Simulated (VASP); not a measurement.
Input of a VASP 6.6.1 run:

Contents of INCAR:

```
PREC = Accurate
ENCUT = 520
EDIFF = 1E-8
ISMEAR = -1
SIGMA = 0.02
LREAL = F
LASPH = T
NELM = 150
ALGO = Normal
ISIF = 2
LWAVE = F
LCHARG = F
ISPIN = 2
MAGMOM = -3 3 3 -3 0 0 0 0 0 0
LORBIT = 11
LMAXMIX = 4
GGA = PE
LEFG = T
NBANDS = 57
```

File KPOINTS:

```
regular mesh
0
Gamma
  6 6 6
```

The input POSCAR:

```
Cr2O3
1.0
    2.4785000000      1.4309626422      4.5307666667
   -2.4785000000      1.4309626422      4.5307666667
    0.0000000000     -2.8619252844      4.5307666667
Cr O
4 6
Direct
    0.3498146777      0.3498146777      0.3498146777
    0.1501853223      0.1501853223      0.1501853223
    0.6501853223      0.6501853223      0.6501853223
    0.8498146777      0.8498146777      0.8498146777
    0.5527387112      0.9472612888      0.2500000000
    0.2500000000      0.5527387112      0.9472612888
    0.9472612888      0.2500000000      0.5527387112
    0.4472612888      0.0527387112      0.7500000000
    0.7500000000      0.4472612888      0.0527387112
    0.0527387112      0.7500000000      0.4472612888
```

Potentials or basis: VASP PAW PBE potentials, release 64 (Cr_pv, O).

Command:

```bash
$ cat potpaw_PBE.64/Cr_pv/POTCAR potpaw_PBE.64/O/POTCAR > POTCAR
$ mpirun -np 1 vasp_std > vasp.out
```

(1) What does it give for the site moments?

(2) Predict the net moment.

(3) Estimate the largest force.

Results:

(1) Cr -2.66, +2.66 (each value once); O +0.00 μB.

(2) 0.00 μB per cell.

(3) 0.524 eV/Å.

Caveat: without QUAD_EFG the Cq values of the log hold for a quadrupole moment of 1 mb, not for the nuclei.

Time and hardware: the VASP run behind this (10 atoms in its input) took 14 min of wall time on one MPI rank of Intel Xeon (Emerald Rapids). The host was shared, so the time is rough.
